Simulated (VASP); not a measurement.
Write the native input for VASP 6.6.1 that does the following.

```yaml
Task: single point
Functional: PBE
Potentials_or_basis: VASP PAW PBE potentials, release 64 (Sc_sv, Si)
Cutoff: 500 eV
k_mesh: 6 × 6 × 6
Occupations: gaussian, width 0.1 eV
Spin: no spin polarisation
Dipole_correction: no
Further_INCAR_settings: ALGO = Normal; EDIFF = 1e-06; NBANDS = 52
```

The structure of Sc3Si2 lies in POSCAR:

```
Sc3Si2
1.0
    3.0481963018      1.7598769553      5.5481750187
   -3.0481963018      1.7598769553      5.5481750187
    0.0000000000     -3.5197539108      5.5481750187
Sc Si
6 4
Direct
    0.0562500000      0.4437500000      0.7500000000
    0.7500000000      0.0562500000      0.4437500000
    0.4437500000      0.7500000000      0.0562500000
    0.9437500000      0.5562500000      0.2500000000
    0.2500000000      0.9437500000      0.5562500000
    0.5562500000      0.2500000000      0.9437500000
    0.8521800000      0.8521800000      0.8521800000
    0.6478200000      0.6478200000      0.6478200000
    0.1478200000      0.1478200000      0.1478200000
    0.3521800000      0.3521800000      0.3521800000
```

The input as run:

INCAR

```
  PREC = Accurate
  ENCUT = 500
  EDIFF = 1E-6
  ISMEAR = 0
  SIGMA = 0.1
  LREAL = False
  LASPH = True
  NELM = 120
  ALGO = Normal
  ISIF = 2
  LWAVE = False
  LCHARG = True
  GGA = PE
  LELF = True
  LVHAR = True
  NBANDS = 52
  GGA_COMPAT = False
```

KPOINTS

```
Automatic mesh
0
Gamma
  6 6 6
```

Potentials or basis: VASP PAW PBE potentials, release 64 (Sc_sv, Si).

The run is started by

```bash
$ cat potpaw_PBE.64/Sc_sv/POTCAR potpaw_PBE.64/Si/POTCAR > POTCAR
$ mpirun -np 1 vasp_std > vasp.out
```

It gave:

```
Pressure               : 32.0 GPa
Largest force          : 1.070 eV/Å
Band gap on the k mesh : zero (bands 41 and 42 overlap by 1.06 eV)
```

Caveat: the cell stands under pressure; forces of over 1 eV/Å act on the atoms, so gaps and moduli don't describe the material at rest.

Run time: 7.8 min on 1 thread of Intel Xeon 8259CL (shared host), peak memory 0.43 GiB.
